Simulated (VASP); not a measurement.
Here is a VASP 6.6.1 calculation.

The input INCAR:

```
SYSTEM = BN
PREC = Accurate
ENCUT = 520
EDIFF = 1E-6
ISMEAR = 0
SIGMA = 0.05
LREAL = .FALSE.
LASPH = .TRUE.
NELM = 80
ALGO = Normal
ISIF = 2
LWAVE = .FALSE.
LCHARG = .FALSE.
GGA = PE
NBANDS = 36
```

KPOINTS

```
Automatic mesh
0
G
  10 10 2
  0 0 0
```

The input POSCAR:

```
BN
1.0
    1.8123485118     -1.8123485118      0.0000000000
    1.8123485118      0.0000000000     -1.8123485118
    7.6118637498      6.8869243450      7.2493940474
B N
6 6
Direct
    0.9208400000      0.0000000000      0.3958000000
    0.2875066667      0.3333333333      0.2291333333
    0.5541733333      0.6666666667      0.5624666667
    0.8208400000      1.0000000000      0.8958000000
    0.1875066667      0.3333333333      0.7291333333
    0.6541733333      0.6666666667      0.0624666667
    0.5791733333      0.6666666667      0.4374666667
   -0.0541600000      0.0000000000      0.2708000000
    0.2125066667      0.3333333333      0.6041333333
    0.4791733333      0.6666666667      0.9374666667
   -0.1541600000      0.0000000000      0.7708000000
    0.3125066667      0.3333333333      0.1041333333
```

Potentials or basis: VASP PAW PBE potentials, release 64 (B, N).

Run with:

```bash
$ cat potpaw_PBE.64/B/POTCAR potpaw_PBE.64/N/POTCAR > POTCAR
$ mpirun -np 1 vasp_std > vasp.out
```

Problem. Predict the band gap on the k mesh.

Solution. 3.55 eV (least direct gap 5.10 eV).

Problem. What does it give for the largest force?

Solution. 2.711 eV/Å.

Problem. What does it give for the pressure?

Solution. 0.2 GPa.

Forces in eV/Å, atoms in the order of the input:
```
B    0.026  0.046  0.039
B   -0.063  0.161  0.126
B    0.034  0.038  0.036
B    0.025  0.051 -0.210
B    0.015  0.054  0.034
B   -1.701  1.695 -0.051
N   -0.037 -0.036 -0.036
N   -0.061 -0.010 -0.032
N   -0.024 -0.050 -0.037
N    1.831 -1.985 -0.237
N    0.094 -0.230 -0.069
N   -0.137  0.265  0.436
```

Caveat: the cell differs from its parent crystal (the part above a cut slid along it); the stress differs along the axes, from -11 to 8 GPa; forces of over 1 eV/Å act on the atoms, so gaps and moduli don't describe the material at rest. A k mesh can miss the band edges.

The PBE single point behind this (12 atoms in its input) took 3.8 min on one MPI rank of Intel Xeon Platinum 8488C (Sapphire Rapids). The host was shared with other jobs, which can slow a run.
